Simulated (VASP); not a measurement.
# CsGeBr3: electric field gradients with LDA

Crystal: CsGeBr3.

```
CELL_PARAMETERS angstrom
3.80432 2.19642 3.10600
-3.80432 2.19642 3.10600
0.00000 -4.39285 3.10600
ATOMIC_POSITIONS crystal
Cs 0.00361 0.00361 0.00361
Ge 0.50321 0.50321 0.50321
Br 0.00382 0.50368 0.50368
Br 0.50368 0.50368 0.00382
Br 0.50368 0.00382 0.50368
```

| Property | Result |
| --- | --- |
| Program | VASP 6.6.1 |
| Task | electric field gradients |
| Functional | LDA |
| Potentials or basis | VASP PAW LDA potentials, release 64 (Cs_sv, Ge_d, Br) |
| Cutoff | 410 eV |
| k mesh | 9 × 9 × 9 |
| Occupations | gaussian, width 0.01 eV |
| Spin | no spin polarisation |
| Dipole correction | no |
| Further INCAR settings | ALGO = Normal; EDIFF = 1e-08; NBANDS = 30 |

The pressure is 0.0 GPa and the band gap on the k mesh is 0.98 eV. The largest electric field gradient by atom is Cs -0.0; Ge -0.0; Br +287.2 V/Å².

Forces in eV/Å, atoms in the order of the input:
```
Cs   0.000  0.000  0.001
Ge   0.000  0.000 -0.002
Br  -0.001  0.000  0.000
Br   0.000  0.001  0.000
Br   0.001  0.000  0.000
```

Levels at points of the mesh, in eV from the valence-band top:
```csv
k point,band 20,band 21,band 22,band 23,band 24,band 25
"(0.00, 0.00, 0.00)",-2.17,-2.17,-2.17,3.06,3.55,3.55
```

Electric field gradients, principal values (V/Å²):
```
atom     least    middle  greatest (by size)
1 Cs     0.008     0.008              -0.016
2 Ge     0.001     0.001              -0.002
3 Br  -143.587  -143.598             287.184
4 Br  -143.587  -143.598             287.184
5 Br  -143.587  -143.598             287.184
```

Wall time 3 min on 1 thread of Intel(R) Xeon(R) Platinum 8259CL CPU @ 2.50GHz (Skylake/Cascade Lake) (shared host), peak memory 0.37 GiB.

Caveat: without QUAD_EFG the Cq values of the log hold for a quadrupole moment of 1 mb, not for the nuclei; spin-orbit coupling is left out, which moves the levels of the heavy elements. A k mesh can miss the band edges.
